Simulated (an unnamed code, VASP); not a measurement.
One calculation of C, two programs

The input INCAR:

```
  ALGO = Normal
  EDIFF = 1E-6
  ENCUT = 520
  GGA = PE
  ISIF = 2
  ISMEAR = 0
  IVDW = 12
  LASPH = T
  LCHARG = F
  LREAL = F
  LWAVE = F
  NBANDS = 11
  NELM = 100
  PREC = Accurate
  SIGMA = 0.03
```

The input KPOINTS:

```
k-points
0
Gamma
  16 16 16
```

The input POSCAR:

```
C
1.0
    0.0000000000      2.1198076564      3.3751236194
    1.2245246718      0.0000000000      3.3751236194
    1.2245246718      2.1198076564      0.0000000000
C
2
Direct
    0.1930543001      0.8069456999      0.1930543001
    0.8069456999      0.1930543001      0.8069456999
```

Input for the unnamed code:

```yaml
crystal:
  lattice:
    - [0.0, 2.1198076564, 3.3751236194]
    - [1.2245246718, 0.0, 3.3751236194]
    - [1.2245246718, 2.1198076564, 0.0]
  atoms:
    - { symbol: C, position: [0.1930543001, 0.8069456999, 0.1930543001] }
    - { symbol: C, position: [0.8069456999, 0.1930543001, 0.8069456999] }
basis:
  ecutwfc: 520.0
kpoints:
  mp_grid: { grid: [16, 16, 16] }
hamiltonian:
  xc: pbe
  pseudopotentials: { kind: paw, paw: { folder: soft_1 } }
  dispersion: d3bj
scf:
  occupations: { method: gaussian, width: 0.03 }
output:
  forces: true
  stress: true
  eigenvalues: true
```

Alike in both runs: task single point; functional PBE; dispersion D3(BJ); k mesh 16 × 16 × 16; occupations gaussian, width 0.03 eV; no spin polarisation.

|  | VASP | unnamed code |
| --- | --- | --- |
| version | VASP 6.6.1 | unnamed code |
| potentials or method | VASP PAW PBE potentials, release 64 (C) | scalar-relativistic, plane waves, PAW |
| plane-wave cutoff (eV) | 520 | 520 |
| valence electrons in the cell | 8 | 8 |

|  | VASP | unnamed code | unnamed code less VASP |
| --- | --- | --- | --- |
| gap on the k mesh at the Fermi level (eV) | none | none | - |
| pressure (GPa) | 23.8 | 23.6 | -0.18 |
| traceless stress, the component that is largest in VASP (GPa) | 35.88 | 35.48 | -0.405 |
| rms of the force components (eV/Å) | 4.848 | 4.849 | +0.0003 |

Atom by atom the forces differ by 0.000 eV/Å (rms over components). A gap of «none» marks a metal or a gap that the smearing closes.

Run times:

- unnamed code: 3.2 s of wall time on 1 thread of an AMD EPYC 9R45 (Zen 5), started by `dft run input.yaml --threads 1 --pin off --max-ram 2048MiB --backend cpu --events-out ev --progress --plain --runs-dir out`.

Each time is that of a single run on a shared host, so it is rough. A run may also have computed things that aren't shown. The unnamed code was a development build. These times show the scale of the cost.
